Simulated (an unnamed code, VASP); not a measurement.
**AgI in VASP and in the unnamed code**

The input INCAR:

```
PREC = Accurate ; ENCUT = 500
EDIFF = 1E-6 ; ISMEAR = 0
SIGMA = 0.01 ; LREAL = False
LASPH = True ; NELM = 200
ALGO = Normal ; ISIF = 2
LWAVE = False ; LCHARG = False
MAGMOM = 0 0 0 0 0 0 0 0 0 0 0 0 ; LORBIT = 11
LSORBIT = True ; GGA_COMPAT = False
LORBMOM = True ; LMAXMIX = 4
GGA = PS ; NBANDS = 50
```

File KPOINTS:

```
Automatic mesh
0
Gamma
  6 6 4
```

POSCAR

```
AgI
1.0
    4.6046852616      0.0000000000      0.0000000000
   -2.3023426308      3.9877744130      0.0000000000
    0.0000000000      0.0000000000      7.3672238887
Ag I
2 2
Direct
    0.6666666667      0.3333333333      0.6246392369
    0.3333333333      0.6666666667      0.1246392369
    0.6666666667      0.3333333333      0.0053607631
    0.3333333333      0.6666666667      0.5053607631
```

Input for the unnamed code:

```yaml
crystal:
  lattice:
    - [4.60468526162, 0.0, 0.0]
    - [-2.30234263081, 3.98777441299, 0.0]
    - [0.0, 0.0, 7.36722388868]
  atoms:
    - { symbol: Ag, position: [0.666666666667, 0.333333333333, 0.624639236944] }
    - { symbol: Ag, position: [0.333333333333, 0.666666666667, 0.124639236944] }
    - { symbol: I, position: [0.666666666667, 0.333333333333, 0.005360763056] }
    - { symbol: I, position: [0.333333333333, 0.666666666667, 0.505360763056] }
kpoints:
  mp_grid: { grid: [6, 6, 4] }
scf:
  occupations: { method: fixed }
  convergence: { dr2_threshold: 1.0e-10 }
hamiltonian:
  xc: pbesol
  pseudopotentials: { kind: all_electron, lapw: { basis_error: 0.0005 } }
magnetization:
  noncollinear: true
  spin_orbit: true
output:
  forces: true
  stress: true
  eigenstates:
    kpoints:
      - [0.0, 0.0, 0.0]
      - [0.0, 0.0, -0.5]
      - [-0.5, 0.0, 0.0]
      - [-0.5, 0.5, 0.0]
      - [0.0, -0.5, 0.0]
      - [-0.5, 0.0, -0.5]
      - [-0.5, 0.5, -0.5]
      - [0.0, -0.5, -0.5]
  eigenvalues: true
```

Change from the starting cell: film at in-plane strain +0.01.

Alike in both runs: task single point; functional PBEsol; k mesh 6 × 6 × 4; non-collinear spin, spin-orbit coupling.

|  | VASP | unnamed code |
| --- | --- | --- |
| version | VASP 6.6.1 | unnamed code |
| potentials or method | VASP PAW PBE potentials, release 64 (Ag, I), cutoff 500 eV | all-electron LAPW |
| occupations | gaussian, width 0.01 eV | fixed |

```csv
,VASP,unnamed code,unnamed code less VASP
pressure (GPa),-0.3,-0.2,+0.04
"traceless stress, the component that is largest in VASP (GPa)",0.28,0.28,-0.003
```

VASP's potentials were made for PBE, not for PBEsol. The unnamed code ran all-electron here, and VASP with PAW potentials.

Time and hardware:

- unnamed code: 281 s of wall time on 1 thread of an Intel Xeon 6975P-C (Granite Rapids), started by `dft run input.yaml --threads 1 --pin off --max-ram 3072MiB --backend cpu --events-out ev --progress --plain --runs-dir out`.

Each time is that of a single run on a host shared with other jobs, which can slow it. A time includes anything else that the run computed. The unnamed code was a development build. These times show the scale of the cost.
